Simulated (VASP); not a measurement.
Crystal: MnAlGe.

```xyz
6
Lattice="3.9140 0.0000 0.0000 0.0000 3.9140 0.0000 0.0000 0.0000 5.9330" Properties=species:S:1:pos:R:3 pbc="T T T"
Mn    0.0000    0.0000    0.0000
Mn    1.9570    1.9570    0.0000
Al    1.9570    0.0000    4.3133
Al    0.0000    1.9570    1.6197
Ge    1.9570    0.0000    1.6612
Ge    0.0000    1.9570    4.2718
```

Base run:

- Program: VASP 6.6.1
- Functional: PBEsol
- Potentials or basis: VASP PAW PBE potentials, release 64 (Mn_pv, Al, Ge_d)
- Cutoff: 500 eV
- k mesh: 7 × 7 × 5
- Occupations: fermi-dirac, width 0.15 eV
- Spin: collinear spin
- Starting moments: [2.55, 2.55, -0.01, -0.01, -0.04, -0.04] μB
- Fixed moment: 4.8 μB

Its results: pressure -2.2 GPa; site moments Mn +2.36; Al -0.02; Ge -0.04 μB; largest force 1.185 eV/Å.

The run is repeated on the same cell with these changes: fixed moment from 4.8 μB to 3.2 μB; moments at the start from [2.55, 2.55, -0.01, -0.01, -0.04, -0.04] to [1.81, 1.81, -0.03, -0.03, -0.06, -0.06]. What comes out?

Pressure -5.8 GPa; site moments Mn +1.68; Al -0.02; Ge -0.06 μB; largest force 0.659 eV/Å.

Caveats: the PAW data sets were made with another functional, which shifts forces and pressure a little; the total moment is fixed, so each spin has its own Fermi level and the state may be an excited one; the cell stands under tension (at least some runs).

Time and hardware: of two timed runs behind this (PBEsol single point; inputs of 6 atoms), the shorter took 5.5 min of wall time and the longer 6.4 min, on one MPI rank of virtual AMD Turin. Launch command: `mpirun -np 1 vasp_std > vasp.out`. The hosts were shared, so the times are rough.
